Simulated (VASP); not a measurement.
# Ru (P6_3/mmc) in VASP: single point with PBE

Aim: the single point of Ru with PBE.

Everything below comes from runs of VASP 6.6.1. Logs are shortened: lines on timing, memory, paths and dates and some standing lists are left out, and cuts for length are marked.

**1. The cell of the first run**

It takes space group P6_3/mmc (No. 194, hexagonal). Conventional cell: a = 2.706 Å, b = 2.706 Å, c = 4.282 Å, α = 90.00°, β = 90.00°, γ = 120.00°. Within 3.5 Å of Ru (site symmetry -6m2) lie 12 Ru at 2.65 to 2.71 Å.

**2. Single point, PBE**

File INCAR:

```
SYSTEM = Ru
PREC = Accurate
ENCUT = 500
EDIFF = 1E-6
ISMEAR = -1
SIGMA = 0.1
LREAL = .FALSE.
LASPH = .TRUE.
NELM = 120
ALGO = Normal
ISIF = 2
LWAVE = .FALSE.
LCHARG = .FALSE.
GGA = PE
NBANDS = 21
GGA_COMPAT = .FALSE.
```

File KPOINTS:

```
Automatic mesh
0
G
  14 14 8
  0 0 0
```

File POSCAR:

```
Ru
1.0
    2.7058000000      0.0000000000      0.0000000000
   -1.3529000000      2.3432900000      0.0000000000
    0.0000000000      0.0000000000      4.2819000000
Ru
2
Direct
    0.3333333333      0.6666666667      0.2500000000
    0.6666666667      0.3333333333      0.7500000000
```

Potentials or basis: VASP PAW PBE potentials, release 64 (Ru_pv).

Command:

```console
$ cat potpaw_PBE.64/Ru_pv/POTCAR > POTCAR
$ mpirun -np 1 vasp_std > vasp.out
```

OUTCAR:

```text
SYSTEM = Ru
   PREC = Accurate
   ENCUT = 500
   EDIFF = 1E-6
   ISMEAR = -1
   LREAL = .FALSE.
   LASPH = .TRUE.
   NELM = 120
   ISIF = 2
   GGA = PE

 ion  position               nearest neighbor table
   1  0.333  0.667  0.250-   2 2.65   2 2.65   2 2.65   2 2.65   2 2.65   2 2.65
   2  0.667  0.333  0.750-   1 2.65   1 2.65   1 2.65   1 2.65   1 2.65   1 2.65

  LATTYP: Found a hexagonal cell.
 ALAT       =     2.7058000000
 C/A-ratio  =     1.5824894671

  Lattice vectors:

 A1 = (   2.7058000000,   0.0000000000,   0.0000000000)
 A2 = (  -1.3529000000,   2.3432900000,   0.0000000000)
 A3 = (   0.0000000000,   0.0000000000,   4.2819000000)

Analysis of symmetry for initial positions (statically):
=====================================================================
 Subroutine PRICEL returns:
 Original cell was already a primitive cell.

 Routine SETGRP: Setting up the symmetry group for a
 hexagonal supercell.

 Subroutine GETGRP returns: Found 24 space group operations
 (whereof 12 operations were pure point group operations)
 out of a pool of 24 trial point group operations.

The static configuration has the point symmetry D_3d.
 The point group associated with its full space group is D_6h.

Analysis of symmetry for dynamics (positions and initial velocities):
=====================================================================
 Subroutine PRICEL returns:
 Original cell was already a primitive cell.

 Routine SETGRP: Setting up the symmetry group for a
 hexagonal supercell.

 Subroutine GETGRP returns: Found 24 space group operations
 (whereof 12 operations were pure point group operations)
 out of a pool of 24 trial point group operations.

The dynamic configuration has the point symmetry D_3d.
 The point group associated with its full space group is D_6h.

 Subroutine INISYM returns: Found 24 space group operations
 (whereof 12 operations are pure point group operations),
 and found     1 'primitive' translations

----------------------------------------------------------------------------------------

                                     Primitive cell

  volume of cell :      27.1493

  direct lattice vectors                    reciprocal lattice vectors
     2.705800000  0.000000000  0.000000000     0.369576465  0.213375212  0.000000000
    -1.352900000  2.343290000  0.000000000     0.000000000  0.426750424  0.000000000
     0.000000000  0.000000000  4.281900000     0.000000000  0.000000000  0.233541185

  length of vectors
     2.705800000  2.705798668  4.281900000     0.426750214  0.426750424  0.233541185

  position of ions in fractional coordinates (direct lattice)
     0.333333333  0.666666667  0.250000000
     0.666666667  0.333333333  0.750000000

  ion indices of the primitive-cell ions
   primitive index   ion index
                 1           1
                 2           2

----------------------------------------------------------------------------------------

 KPOINTS: Automatic mesh

Automatic generation of k-mesh.
 Grid dimensions read from file:
 generate k-points for:   14   14    8

 Generating k-lattice:

  Cartesian coordinates                     Fractional coordinates (reciprocal lattice)
     0.026398319  0.015241087  0.000000000     0.071428571  0.000000000  0.000000000
     0.000000000  0.030482173  0.000000000     0.000000000  0.071428571  0.000000000
     0.000000000  0.000000000  0.029192648     0.000000000  0.000000000  0.125000000

  Length of vectors
     0.030482158  0.030482173  0.029192648

  Shift w.r.t. Gamma in fractional coordinates (k-lattice)
     0.000000000  0.000000000  0.000000000

 Subroutine IBZKPT returns following result:
 ===========================================

 Found    120 irreducible k-points:

 Following reciprocal coordinates:
            Coordinates               Weight
  0.000000  0.000000  0.000000      1.000000
  0.071429  0.000000  0.000000      6.000000
  0.142857  0.000000  0.000000      6.000000
  0.214286  0.000000  0.000000      6.000000
  0.285714  0.000000  0.000000      6.000000
  0.357143  0.000000  0.000000      6.000000
[... 16 lines left out ...]
  0.285714  0.285714  0.000000      6.000000
  0.357143  0.285714  0.000000      6.000000
 [... further k-points ...]
   k-points           NKPTS =    120   k-points in BZ     NKDIM =    120   number of bands    NBANDS=     21
   number of dos      NEDOS =    301   number of ions     NIONS =      2
   total plane-waves  NPLWV =  12800
   dimension x,y,z NGX =    20 NGY =   20 NGZ =   32
   dimension x,y,z NGXF=    40 NGYF=   40 NGZF=   64
   ions per type =               2
   NGX,Y,Z   is equivalent  to a cutoff of  12.29, 12.29, 12.42 a.u.
   NGXF,Y,Z  is equivalent  to a cutoff of  24.58, 24.58, 24.85 a.u.
 SYSTEM =  Ru
   PREC   = accura    normal or accurate (medium, high low for compatibility)
   ISTART =      0    job   : 0-new  1-cont  2-samecut
   ICHARG =      2    charge: 1-file 2-atom 10-const
   ISPIN  =      1    spin polarized calculation?
   LNONCOLLINEAR =      F non collinear calculations
   LSORBIT =      F    spin-orbit coupling
   LASPH  =      T    aspherical Exc in radial PAW
   ENCUT  =  500.0 eV  36.75 Ry    6.06 a.u.   4.93  4.93  7.81*2*pi/ulx,y,z
   NELM   =    120;   NELMIN=  2; NELMDL= -5     # of ELM steps
   EDIFF  = 0.1E-05   stopping-criterion for ELM
   LREAL  =      F    real-space projection
   EDIFFG = 0.1E-04   stopping-criterion for IOM
   NSW    =      0    number of steps for IOM
   IBRION =     -1    ionic relax: 0-MD 1-quasi-New 2-CG
   NFREE  =      0    steps in history (QN), initial steepest desc. (CG)
   ISIF   =      2    stress and relaxation
   ISYM   =      2    0-nonsym 1-usesym 2-fastsym
   POTIM  = 0.5000    time-step for ionic-motion
   TEBEG  =    0.0;   TEEND  =   0.0 temperature during run
   PSTRESS=    0.0 pullay stress
   NELECT =      28.0000    total number of electrons
   NUPDOWN=      -1.0000    fix difference up-down
   EMIN   =  10.00;   EMAX   =-10.00  energy-range for DOS
   EFERMI =   0.00;   METHOD = LEGACY
   ISMEAR =    -1;   SIGMA  =   0.10  broadening in eV -4-tet -1-fermi 0-gaus
   EFERMI_NEDOS =   21; number of points for ismear=-14 and -15
   IALGO  =     38    algorithm
   IMIX   =      4    mixing-type and parameters
     AMIX     =   0.40;   BMIX     =  1.00
     AMIX_MAG =   1.60;   BMIX_MAG =  1.00
  volume/ion in A,a.u.               =      13.57        91.61
  Fermi-wavevector in a.u.,A,eV,Ry     =   1.654023  3.125649 37.222690  2.735791
  Thomas-Fermi vector in A             =   2.742361
   LORBIT       =      0    0 simple, 1 ext, 2 COOP (PROOUT), +10 PAW based schemes
   GGA     = PE    functional components
   LHFCALC =     F    Hartree Fock is set to
   AEXX    =    0.0000 exact exchange contribution
   IVDW    =     0    specifies the selected vdW correction
   LEPSILON=     F    determine dielectric tensor
   LRPA    =     F    only Hartree local field effects (RPA)
 non-spin polarized calculation
  energy-cutoff  :      500.00
  volume of cell :       27.15
 maximum number of plane-waves:       706
 NGX is ok and might be reduce to    20

 number of electron      28.0000008 magnetization

 Free energy of the ion-electron system (eV)
  ---------------------------------------------------
  ext. energy  EPLUGINS =         0.00000000
  ---------------------------------------------------
  free energy    TOTEN  =       -18.48835530 eV

  energy without entropy =      -18.43056322  energy(sigma->0) =      -18.45945926

 E-fermi :  12.8486     XC(G=0): -14.1211

 val. band max:       12.8384739816   @ k =   0.2857   0.1429   0.0000
 cond. band min:      12.8562114437   @ k =   0.4286   0.0714   0.2500
 fundamental gap:      0.0177374622
 Fermi energy:        12.8485662602

 k-point     1 :       0.0000    0.0000    0.0000
  band No.  band energies     occupation
      1     -30.8084      2.00000
      2     -29.8729      2.00000
      3     -29.8729      2.00000
      4     -29.7027      2.00000
      5     -29.7027      2.00000
      6     -29.6645      2.00000
[... 13 lines left out ...]
     20      23.2599      0.00000
     21      23.2904      0.00000

 k-point     2 :       0.0714    0.0000    0.0000
  band No.  band energies     occupation
      1     -30.7910      2.00000
      2     -29.9099      2.00000
      3     -29.8854      2.00000
      4     -29.7414      2.00000
      5     -29.7077      2.00000
      6     -29.6726      2.00000
[... 13 lines left out ...]
     20      23.2599      0.00000
     21      23.2854      0.00000

 k-point     3 :       0.1429    0.0000    0.0000
  band No.  band energies     occupation
      1     -30.7405      2.00000
      2     -30.0136      2.00000
      3     -29.9196      2.00000
      4     -29.8481      2.00000
      5     -29.7227      2.00000
      6     -29.6969      2.00000
[... 13 lines left out ...]
     20      23.2598      0.00000
     21      23.2759      0.00000

 k-point     4 :       0.2143    0.0000    0.0000
  band No.  band energies     occupation
      1     -30.6620      2.00000
      2     -30.1636      2.00000
      3     -29.9980      2.00000
      4     -29.9672      2.00000
      5     -29.7457      2.00000
      6     -29.7374      2.00000
[... 13 lines left out ...]
     20      23.2598      0.00000
     21      23.2691      0.00000

 k-point     5 :       0.2857    0.0000    0.0000
  band No.  band energies     occupation
      1     -30.5641      2.00000
      2     -30.3301      2.00000
      3     -30.1591      2.00000
      4     -30.0183      2.00000
      5     -29.7930      2.00000
      6     -29.7726      2.00000
[... 13 lines left out ...]
     20      23.2597      0.00000
     21      23.2650      0.00000

 k-point     6 :       0.3571    0.0000    0.0000
  band No.  band energies     occupation
      1     -30.4797      2.00000
      2     -30.4590      2.00000
      3     -30.2998      2.00000
      4     -30.0630      2.00000
      5     -29.8598      2.00000
      6     -29.7977      2.00000
[... 13 lines left out ...]
     20      23.2554      0.00000
     21      23.2599      0.00000

 k-point     7 :       0.4286    0.0000    0.0000
  band No.  band energies     occupation
      1     -30.5828      2.00000
      2     -30.3951      2.00000
      3     -30.3674      2.00000
      4     -30.0934      2.00000
      5     -29.9248      2.00000
      6     -29.8155      2.00000
[... 13 lines left out ...]
     20      23.2594      0.00000
     21      23.6721      0.00000
[... 291 lines left out ...]
      1     -30.4287      2.00000
      2     -30.3906      2.00000
      3     -30.3549      2.00000
      4     -30.0805      2.00000
      5     -29.9159      2.00000
      6     -29.8800      2.00000
[... 13 lines left out ...]
     20      23.2711      0.00000
     21      23.5699      0.00000

 k-point    21 :       0.2857    0.2143    0.0000
  band No.  band energies     occupation
      1     -30.4784      2.00000
      2     -30.3718      2.00000
      3     -30.3304      2.00000
      4     -30.1626      2.00000
      5     -29.9753      2.00000
      6     -29.9521      2.00000
[... 13 lines left out ...]
     20      23.2582      0.00000
     21      23.3770      0.00000

 k-point    22 :       0.3571    0.2143    0.0000
  band No.  band energies     occupation
      1     -30.5276      2.00000
      2     -30.3542      2.00000
      3     -30.2519      2.00000
      4     -30.2360      2.00000
      5     -30.0161      2.00000
      6     -30.0065      2.00000
[... 13 lines left out ...]
     20      23.2595      0.00000
     21      23.2613      0.00000

 k-point    23 :       0.2857    0.2857    0.0000
  band No.  band energies     occupation
      1     -30.4888      2.00000
      2     -30.3614      2.00000
      3     -30.2376      2.00000
      4     -30.2358      2.00000
      5     -30.0607      2.00000
      6     -30.0282      2.00000
[... 13 lines left out ...]
     20      23.2596      0.00000
     21      23.2603      0.00000

 k-point    24 :       0.3571    0.2857    0.0000
  band No.  band energies     occupation
      1     -30.4921      2.00000
      2     -30.3096      2.00000
      3     -30.3053      2.00000
      4     -30.1761      2.00000
      5     -30.0966      2.00000
      6     -30.0836      2.00000
[... 13 lines left out ...]
     20      23.2599      0.00000
     21      23.2601      0.00000

 [... further k-points ...]

------------------------ aborting loop because EDIFF is reached ----------------------------------------

  FORCE on cell =-STRESS in cart. coord.  units (eV):
  Direction    XX          YY          ZZ          XY          YZ          ZX
  --------------------------------------------------------------------------------------
  -------------------------------------------------------------------------------------
  Total        0.8636403      0.8636392      0.6598833      0.0000000      0.0000000      0.0000000
  in kB       50.9665497     50.9664828     38.9421100      0.0000000      0.0000000      0.0000000
  external PRESSURE =      46.9583809 kB  Pullay stress =       0.0000000 kB

 VOLUME and BASIS-vectors are now :
 -----------------------------------------------------------------------------
  energy-cutoff  :      500.00
  volume of cell :       27.15
      direct lattice vectors                 reciprocal lattice vectors
     2.705800000  0.000000000  0.000000000     0.369576465  0.213375212  0.000000000
    -1.352900000  2.343290000  0.000000000     0.000000000  0.426750424  0.000000000
     0.000000000  0.000000000  4.281900000     0.000000000  0.000000000  0.233541185

 POSITION                                       TOTAL-FORCE (eV/Angst)
 -----------------------------------------------------------------------------------
     -0.00000      1.56219      1.07048         0.000000     -0.000000      0.000000
      1.35290      0.78110      3.21143        -0.000000      0.000000      0.000000
 -----------------------------------------------------------------------------------
    total drift:                                0.000000     -0.000000      0.000000

  FREE ENERGIE OF THE ION-ELECTRON SYSTEM (eV)
  ---------------------------------------------------
  free  energy   TOTEN  =       -18.4883552972 eV

  energy  without entropy=      -18.4305632181  energy(sigma->0) =      -18.45945926
```

It took 23 s on 1 thread of Intel Xeon 8481C, shared host; peak memory 0.17 GiB.

Results:

| Item | Value |
| --- | --- |
| Free energy | -18.4884 eV |
| Pressure | 4.7 GPa |
| Band gap on the k mesh | zero (bands 14 and 15 overlap by 3.13 eV) |

Stress tensor (GPa, compression positive):
```
5.10 0.00 0.00
0.00 5.10 0.00
0.00 0.00 3.89
```

Levels at points of the mesh, in eV from the Fermi level:
```
           k point  band 10  band 11  band 12  band 13  band 14  band 15  band 16  band 17  band 18  band 19
(0.00, 0.00, 0.00)    -2.60    -2.43    -1.92    -1.92    -1.40    -1.40     1.18     1.18     1.29    10.28
(0.50, 0.00, 0.00)    -3.02    -2.08    -1.80    -1.53     1.42     1.84     1.91     4.06     6.12    10.41
(0.00, 0.00, 0.50)    -2.77    -2.77    -2.77    -2.72    -2.72     0.54     0.54     0.54     0.54    10.41
(0.50, 0.00, 0.50)    -4.53    -1.06    -1.06     0.44     0.44     1.68     1.68     3.39     3.39    10.39
```

Caveat: the cell stands under pressure.
